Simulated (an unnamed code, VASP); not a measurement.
## Two plane-wave programs on HfN

```
Hf N
1.0
     0.00000    2.23405    2.23405
     2.23405    0.00000    2.23405
     2.23405    2.23405    0.00000
Hf N
1 1
Direct
  0.00000 0.00000 0.00000
  0.50000 0.50000 0.50000
```

Alike in both runs: functional LDA; k mesh 12 × 12 × 12; occupations fermi-dirac, width 0.1 eV; no spin polarisation.

The unnamed code relaxed the structure, and its values are those at the end. VASP's run is a single point on that final structure, the one shown.

|  | VASP | unnamed code |
| --- | --- | --- |
| version | VASP 6.6.1 | unnamed code |
| potentials or method | VASP PAW LDA potentials, release 64 (Hf_pv, N), cutoff 520 eV | PAW plane waves |
| valence electrons in the cell | 15 | 31 |

VASP gave:

```
gap on the k mesh at the Fermi level (eV) : none
pressure (GPa)                            : -1.3
```

Question: Which values does the unnamed code return?

Answer: gap on the k mesh at the Fermi level (eV): none; pressure (GPa): 0.0.

LDA's correlation is that of Perdew and Zunger in VASP and of Perdew and Wang (1992) in the unnamed code. A gap of «none» marks a metal or a gap that the smearing closes. VASP's potentials hold 15 valence electrons a cell and the unnamed code's 31, so a difference there can come from the potentials and not from the codes.

Spin-orbit coupling is off throughout.

How long it took:

- unnamed code: 9.3 s of wall time on 2 threads of an Arm Neoverse V1, started by `dft run input.yaml --threads 2 --pin off --max-ram 5632MiB --backend cpu --events-out ev --progress --plain --runs-dir out`.

Each run was timed once on a host shared with other jobs, which can slow it. The unnamed code's time covers its whole relaxation, of 7 steps. The unnamed code was a development build.
